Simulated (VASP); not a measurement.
# GaP (F-43m) in VASP: notebook

The runs below take GaP through single point, with LDA, PBEsol.

All numbers are computed with VASP 6.6.1; they aren't measurements. Logs are shortened: lines on timing, memory, paths and dates and some standing lists are left out, and cuts for length are marked.

**What was measured.**

“Stacking defects in GaP nanowires: Electronic structure and optical properties”, 2018, arxiv:1810.01194 quotes, for a bulk crystal of GaP at 10 K: band gap 2.34 eV (indirect).

How close the calculation comes is told below.

### 1 The cell of the first run

It takes space group F-43m (No. 216, cubic). The conventional cell has a = 5.451 Å, b = 5.451 Å, c = 5.451 Å, α = 90.00°, β = 90.00°, γ = 90.00°. Within 3.1 Å of Ga (site symmetry -43m) lie 4 P at 2.36 Å. Within 3.1 Å of P (site symmetry -43m) lie 4 Ga at 2.36 Å.

### 2 Single point, LDA

Input file INCAR:

```
SYSTEM = GaP
ALGO = Normal
EDIFF = 1E-6
ENCUT = 500
GGA_COMPAT = .False.
ISIF = 2
ISMEAR = 0
LASPH = .True.
LCHARG = .False.
LREAL = .False.
LWAVE = .False.
NBANDS = 16
NELM = 120
PREC = Accurate
SIGMA = 0.1
```

Input file KPOINTS:

```
k-points
0
Gamma
  6 6 6
  0 0 0
```

Input file POSCAR:

```
GaP
1.0
    0.0000000000      2.7252500000      2.7252500000
    2.7252500000      0.0000000000      2.7252500000
    2.7252500000      2.7252500000      0.0000000000
Ga P
1 1
Direct
    0.0000000000      0.0000000000      0.0000000000
    0.7500000000      0.7500000000      0.7500000000
```

Potentials or basis: VASP PAW LDA potentials, release 64 (Ga_d, P).

Command:

```console
> cat potpaw_LDA.64/Ga_d/POTCAR potpaw_LDA.64/P/POTCAR > POTCAR
> mpirun -np 1 vasp_std > vasp.out
```

OUTCAR:

```text
SYSTEM = GaP
   EDIFF = 1E-6
   ENCUT = 500
   ISIF = 2
   ISMEAR = 0
   LASPH = .True.
   LREAL = .False.
   NELM = 120
   PREC = Accurate

 ion  position               nearest neighbor table
   1  0.000  0.000  0.000-   2 2.36   2 2.36   2 2.36   2 2.36
   2  0.750  0.750  0.750-   1 2.36   1 2.36   1 2.36   1 2.36

  LATTYP: Found a face centered cubic cell.
 ALAT       =     5.4505000000

  Lattice vectors:

 A1 = (   0.0000000000,   2.7252500000,   2.7252500000)
 A2 = (   2.7252500000,   0.0000000000,   2.7252500000)
 A3 = (   2.7252500000,   2.7252500000,   0.0000000000)

Analysis of symmetry for initial positions (statically):
=====================================================================
 Subroutine PRICEL returns:
 Original cell was already a primitive cell.

 Routine SETGRP: Setting up the symmetry group for a
 face centered cubic supercell.

 Subroutine GETGRP returns: Found 24 space group operations
 (whereof 24 operations were pure point group operations)
 out of a pool of 48 trial point group operations.

The static configuration has the point symmetry T_d .

Analysis of symmetry for dynamics (positions and initial velocities):
=====================================================================
 Subroutine PRICEL returns:
 Original cell was already a primitive cell.

 Routine SETGRP: Setting up the symmetry group for a
 face centered cubic supercell.

 Subroutine GETGRP returns: Found 24 space group operations
 (whereof 24 operations were pure point group operations)
 out of a pool of 48 trial point group operations.

The dynamic configuration has the point symmetry T_d .

 Subroutine INISYM returns: Found 24 space group operations
 (whereof 24 operations are pure point group operations),
 and found     1 'primitive' translations

----------------------------------------------------------------------------------------

                                     Primitive cell

  volume of cell :      40.4808

  direct lattice vectors                    reciprocal lattice vectors
     0.000000000  2.725250000  2.725250000    -0.183469406  0.183469406  0.183469406
     2.725250000  0.000000000  2.725250000     0.183469406 -0.183469406  0.183469406
     2.725250000  2.725250000  0.000000000     0.183469406  0.183469406 -0.183469406

  length of vectors
     3.854085511  3.854085511  3.854085511     0.317778334  0.317778334  0.317778334

  position of ions in fractional coordinates (direct lattice)
     0.000000000  0.000000000  0.000000000
     0.750000000  0.750000000  0.750000000

  ion indices of the primitive-cell ions
   primitive index   ion index
                 1           1
                 2           2

----------------------------------------------------------------------------------------

 KPOINTS: k-points

Automatic generation of k-mesh.
 Grid dimensions read from file:
 generate k-points for:    6    6    6

 Generating k-lattice:

  Cartesian coordinates                     Fractional coordinates (reciprocal lattice)
    -0.030578234  0.030578234  0.030578234     0.166666667  0.000000000  0.000000000
     0.030578234 -0.030578234  0.030578234     0.000000000  0.166666667  0.000000000
     0.030578234  0.030578234 -0.030578234     0.000000000  0.000000000  0.166666667

  Length of vectors
     0.052963056  0.052963056  0.052963056

  Shift w.r.t. Gamma in fractional coordinates (k-lattice)
     0.000000000  0.000000000  0.000000000

 Subroutine IBZKPT returns following result:
 ===========================================

 Found     16 irreducible k-points:

 Following reciprocal coordinates:
            Coordinates               Weight
  0.000000  0.000000  0.000000      1.000000
  0.166667  0.000000  0.000000      8.000000
  0.333333  0.000000  0.000000      8.000000
  0.500000  0.000000  0.000000      4.000000
  0.166667  0.166667  0.000000      6.000000
  0.333333  0.166667  0.000000     24.000000
[... 8 lines left out ...]
 -0.333333  0.333333  0.166667     24.000000
 -0.333333  0.500000  0.166667     12.000000
   k-points           NKPTS =     16   k-points in BZ     NKDIM =     16   number of bands    NBANDS=     16
   number of dos      NEDOS =    301   number of ions     NIONS =      2
   total plane-waves  NPLWV =  21952
   dimension x,y,z NGX =    28 NGY =   28 NGZ =   28
   dimension x,y,z NGXF=    56 NGYF=   56 NGZF=   56
   ions per type =               1   1
   NGX,Y,Z   is equivalent  to a cutoff of  12.08, 12.08, 12.08 a.u.
   NGXF,Y,Z  is equivalent  to a cutoff of  24.16, 24.16, 24.16 a.u.
 SYSTEM =  GaP
   PREC   = accura    normal or accurate (medium, high low for compatibility)
   ISTART =      0    job   : 0-new  1-cont  2-samecut
   ICHARG =      2    charge: 1-file 2-atom 10-const
   ISPIN  =      1    spin polarized calculation?
   LNONCOLLINEAR =      F non collinear calculations
   LSORBIT =      F    spin-orbit coupling
   LASPH  =      T    aspherical Exc in radial PAW
   ENCUT  =  500.0 eV  36.75 Ry    6.06 a.u.   7.03  7.03  7.03*2*pi/ulx,y,z
   NELM   =    120;   NELMIN=  2; NELMDL= -5     # of ELM steps
   EDIFF  = 0.1E-05   stopping-criterion for ELM
   LREAL  =      F    real-space projection
   EDIFFG = 0.1E-04   stopping-criterion for IOM
   NSW    =      0    number of steps for IOM
   IBRION =     -1    ionic relax: 0-MD 1-quasi-New 2-CG
   NFREE  =      0    steps in history (QN), initial steepest desc. (CG)
   ISIF   =      2    stress and relaxation
   ISYM   =      2    0-nonsym 1-usesym 2-fastsym
   POTIM  = 0.5000    time-step for ionic-motion
   TEBEG  =    0.0;   TEEND  =   0.0 temperature during run
   PSTRESS=    0.0 pullay stress
   NELECT =      18.0000    total number of electrons
   NUPDOWN=      -1.0000    fix difference up-down
   EMIN   =  10.00;   EMAX   =-10.00  energy-range for DOS
   EFERMI =   0.00;   METHOD = LEGACY
   ISMEAR =     0;   SIGMA  =   0.10  broadening in eV -4-tet -1-fermi 0-gaus
   EFERMI_NEDOS =   21; number of points for ismear=-14 and -15
   IALGO  =     38    algorithm
   IMIX   =      4    mixing-type and parameters
     AMIX     =   0.40;   BMIX     =  1.00
     AMIX_MAG =   1.60;   BMIX_MAG =  1.00
  volume/ion in A,a.u.               =      20.24       136.59
  Fermi-wavevector in a.u.,A,eV,Ry     =   1.249538  2.361284 21.243377  1.561344
  Thomas-Fermi vector in A             =   2.383574
   LORBIT       =      0    0 simple, 1 ext, 2 COOP (PROOUT), +10 PAW based schemes
   GGA     = CA    functional components
   LHFCALC =     F    Hartree Fock is set to
   AEXX    =    0.0000 exact exchange contribution
   IVDW    =     0    specifies the selected vdW correction
   LEPSILON=     F    determine dielectric tensor
   LRPA    =     F    only Hartree local field effects (RPA)
 non-spin polarized calculation
 Gauss-broadening in eV      SIGMA  =   0.10
  energy-cutoff  :      500.00
  volume of cell :       40.48
 maximum number of plane-waves:      1056
   NGX = 13   NGY = 13   NGZ = 13

 number of electron      18.0000016 magnetization

 Free energy of the ion-electron system (eV)
  ---------------------------------------------------
  ext. energy  EPLUGINS =         0.00000000
  ---------------------------------------------------
  free energy    TOTEN  =       -10.42481062 eV

  energy without entropy =      -10.42481062  energy(sigma->0) =      -10.42481062

 E-fermi :   4.9608     XC(G=0): -10.1625

 val. band max:        4.5121092587   @ k =   0.0000   0.0000   0.0000
 cond. band min:       6.0025195980   @ k =   0.5000   0.5000   0.0000
 fundamental gap:      1.4904103393
 Fermi energy:         4.9607689699

 k-point     1 :       0.0000    0.0000    0.0000
  band No.  band energies     occupation
      1     -10.2009      2.00000
      2     -10.2009      2.00000
      3     -10.2009      2.00000
      4     -10.1030      2.00000
      5     -10.1030      2.00000
      6      -7.9992      2.00000
[... 8 lines left out ...]
     15      14.3058      0.00000
     16      14.3058      0.00000

 k-point     2 :       0.1667    0.0000    0.0000
  band No.  band energies     occupation
      1     -10.2216      2.00000
      2     -10.1932      2.00000
      3     -10.1932      2.00000
      4     -10.1029      2.00000
      5     -10.1029      2.00000
      6      -7.6431      2.00000
[... 8 lines left out ...]
     15      13.4356      0.00000
     16      14.2882      0.00000

 k-point     3 :       0.3333    0.0000    0.0000
  band No.  band energies     occupation
      1     -10.2589      2.00000
      2     -10.1808      2.00000
      3     -10.1808      2.00000
      4     -10.0995      2.00000
      5     -10.0995      2.00000
      6      -6.6902      2.00000
[... 8 lines left out ...]
     15      14.1025      0.00000
     16      14.1025      0.00000

 k-point     4 :       0.5000    0.0000    0.0000
  band No.  band energies     occupation
      1     -10.2761      2.00000
      2     -10.1766      2.00000
      3     -10.1766      2.00000
      4     -10.0958      2.00000
      5     -10.0958      2.00000
      6      -5.9139      2.00000
[... 8 lines left out ...]
     15      16.1719      0.00000
     16      16.1719      0.00000

 k-point     5 :       0.1667    0.1667    0.0000
  band No.  band energies     occupation
      1     -10.2348      2.00000
      2     -10.1855      2.00000
      3     -10.1855      2.00000
      4     -10.1104      2.00000
      5     -10.0977      2.00000
      6      -7.5246      2.00000
[... 8 lines left out ...]
     15      14.7397      0.00000
     16      15.1031      0.00000

 k-point     6 :       0.3333    0.1667    0.0000
  band No.  band energies     occupation
      1     -10.2630      2.00000
      2     -10.1746      2.00000
      3     -10.1713      2.00000
      4     -10.1140      2.00000
      5     -10.0933      2.00000
      6      -6.7585      2.00000
[... 8 lines left out ...]
     15      15.2259      0.00000
     16      15.9477      0.00000

 k-point     7 :       0.5000    0.1667    0.0000
  band No.  band energies     occupation
      1     -10.2792      2.00000
      2     -10.1718      2.00000
      3     -10.1656      2.00000
      4     -10.1072      2.00000
      5     -10.0935      2.00000
      6      -5.7716      2.00000
[... 8 lines left out ...]
     15      16.1854      0.00000
     16      16.6002      0.00000

 k-point     8 :      -0.3333    0.1667    0.0000
  band No.  band energies     occupation
      1     -10.2720      2.00000
      2     -10.1738      2.00000
      3     -10.1702      2.00000
      4     -10.1021      2.00000
      5     -10.0999      2.00000
      6      -6.0629      2.00000
[... 8 lines left out ...]
     15      15.1038      0.00000
     16      16.8126      0.00000

 k-point     9 :      -0.1667    0.1667    0.0000
  band No.  band energies     occupation
      1     -10.2464      2.00000
      2     -10.1841      2.00000
      3     -10.1809      2.00000
      4     -10.1067      2.00000
      5     -10.0991      2.00000
      6      -7.0808      2.00000
[... 8 lines left out ...]
     15      14.6606      0.00000
     16      15.9173      0.00000

 k-point    10 :       0.3333    0.3333    0.0000
  band No.  band energies     occupation
      1     -10.2888      2.00000
      2     -10.1534      2.00000
      3     -10.1534      2.00000
      4     -10.1285      2.00000
      5     -10.0869      2.00000
      6      -6.2241      2.00000
[... 8 lines left out ...]
     15      15.9332      0.00000
     16      18.6845      0.00000

 k-point    11 :       0.5000    0.3333    0.0000
  band No.  band energies     occupation
      1     -10.2984      2.00000
      2     -10.1514      2.00000
      3     -10.1453      2.00000
      4     -10.1275      2.00000
      5     -10.0867      2.00000
      6      -5.3466      2.00000
[... 8 lines left out ...]
     15      16.4140      0.00000
     16      17.6569      0.00000

 k-point    12 :      -0.3333    0.3333    0.0000
  band No.  band energies     occupation
      1     -10.2873      2.00000
      2     -10.1635      2.00000
      3     -10.1520      2.00000
      4     -10.1140      2.00000
      5     -10.0962      2.00000
      6      -5.2397      2.00000
[... 8 lines left out ...]
     15      14.0387      0.00000
     16      19.3562      0.00000

 k-point    13 :       0.5000    0.5000    0.0000
  band No.  band energies     occupation
      1     -10.3117      2.00000
      2     -10.1385      2.00000
      3     -10.1368      2.00000
      4     -10.1368      2.00000
      5     -10.0815      2.00000
      6      -4.9939      2.00000
[... 8 lines left out ...]
     15      16.9453      0.00000
     16      17.4324      0.00000

 k-point    14 :       0.5000    0.3333    0.1667
  band No.  band energies     occupation
      1     -10.2812      2.00000
      2     -10.1674      2.00000
      3     -10.1561      2.00000
      4     -10.1171      2.00000
      5     -10.0923      2.00000
      6      -5.9053      2.00000
[... 8 lines left out ...]
     15      16.1881      0.00000
     16      17.6888      0.00000

 k-point    15 :      -0.3333    0.3333    0.1667
  band No.  band energies     occupation
      1     -10.2866      2.00000
      2     -10.1676      2.00000
      3     -10.1495      2.00000
      4     -10.1139      2.00000
      5     -10.0954      2.00000
      6      -5.2371      2.00000
[... 8 lines left out ...]
     15      16.8643      0.00000
     16      17.1820      0.00000

 k-point    16 :      -0.3333    0.5000    0.1667
  band No.  band energies     occupation
      1     -10.2975      2.00000
      2     -10.1563      2.00000
      3     -10.1417      2.00000
      4     -10.1236      2.00000
      5     -10.0900      2.00000
      6      -4.9230      2.00000
[... 8 lines left out ...]
     15      16.3672      0.00000
     16      18.0598      0.00000

------------------------ aborting loop because EDIFF is reached ----------------------------------------

  FORCE on cell =-STRESS in cart. coord.  units (eV):
  Direction    XX          YY          ZZ          XY          YZ          ZX
  --------------------------------------------------------------------------------------
  -------------------------------------------------------------------------------------
  Total       -0.6727206     -0.6727206     -0.6727206      0.0000000     -0.0000000      0.0000000
  in kB      -26.6254074    -26.6254074    -26.6254074      0.0000000     -0.0000000      0.0000000
  external PRESSURE =     -26.6254074 kB  Pullay stress =       0.0000000 kB

 VOLUME and BASIS-vectors are now :
 -----------------------------------------------------------------------------
  energy-cutoff  :      500.00
  volume of cell :       40.48
      direct lattice vectors                 reciprocal lattice vectors
     0.000000000  2.725250000  2.725250000    -0.183469406  0.183469406  0.183469406
     2.725250000  0.000000000  2.725250000     0.183469406 -0.183469406  0.183469406
     2.725250000  2.725250000  0.000000000     0.183469406  0.183469406 -0.183469406

 POSITION                                       TOTAL-FORCE (eV/Angst)
 -----------------------------------------------------------------------------------
      0.00000      0.00000      0.00000         0.000000      0.000000      0.000000
      4.08788      4.08788      4.08788        -0.000000     -0.000000     -0.000000
 -----------------------------------------------------------------------------------
    total drift:                               -0.000001     -0.000001     -0.000000

  FREE ENERGIE OF THE ION-ELECTRON SYSTEM (eV)
  ---------------------------------------------------
  free  energy   TOTEN  =       -10.4248106219 eV

  energy  without entropy=      -10.4248106219  energy(sigma->0) =      -10.42481062
```

It took 9.2 s on 1 thread of Intel Xeon 8259CL, shared host; peak memory 0.14 GiB.

What came out:

```yaml
Free_energy: -10.4248 eV
Pressure: -2.7 GPa
Band_gap_on_the_k_mesh: 1.49 eV (least direct gap 1.63 eV)
```

### 3 Single point, PBEsol

This run uses another cell than the first one, of 19.20 Å³/atom.

Input file INCAR:

```
  PREC = Accurate
  ENCUT = 500
  EDIFF = 1E-6
  ISMEAR = 0
  SIGMA = 0.01
  LREAL = False
  LASPH = True
  NELM = 120
  ALGO = Normal
  ISIF = 2
  LWAVE = False
  LCHARG = False
  GGA = PS
  NBANDS = 16
  GGA_COMPAT = False
```

Input file KPOINTS:

```
regular mesh
0
Gamma
  8 8 8
```

Input file POSCAR:

```
GaP
1.0
    0.0000000000      2.6775579547      2.6775579547
    2.6775579547      0.0000000000      2.6775579547
    2.6775579547      2.6775579547      0.0000000000
Ga P
1 1
Direct
    0.0000000000      0.0000000000      0.0000000000
    0.7500000000      0.7500000000      0.7500000000
```

Potentials or basis: VASP PAW PBE potentials, release 64 (Ga_d, P).

Command:

```console
> cat potpaw_PBE.64/Ga_d/POTCAR potpaw_PBE.64/P/POTCAR > POTCAR
> mpirun -np 1 vasp_std > vasp.out
```

It took 15 s on 1 thread of Intel Xeon 8259CL, shared host; peak memory 0.16 GiB.

Results (log left out):

* Free energy: -9.8978 eV
* Pressure: 4.2 GPa
* Band gap on the k mesh: 1.40 eV (least direct gap 2.19 eV)

Levels at points of the mesh, in eV from the valence-band top:
| k point | band 5 | band 6 | band 7 | band 8 | band 9 | band 10 | band 11 | band 12 | band 13 | band 14 |
| --- | --- | --- | --- | --- | --- | --- | --- | --- | --- | --- |
| (0.00, 0.00, 0.00) | -14.53 | -12.94 | 0.00 | 0.00 | 0.00 | 2.19 | 3.81 | 3.81 | 3.81 | 8.80 |
| (0.50, 0.00, 0.00) | -14.52 | -10.67 | -7.01 | -1.21 | -1.21 | 1.75 | 4.63 | 4.63 | 8.17 | 11.13 |
| (0.50, 0.50, 0.00) | -14.50 | -9.68 | -7.07 | -2.90 | -2.90 | 1.40 | 1.66 | 10.95 | 10.95 | 11.58 |

Caveat: the cell stands under pressure; the PAW data sets were made with another functional, which shifts forces and pressure a little. A k mesh can miss the band edges.

(Part 1 of 2 ends here.)
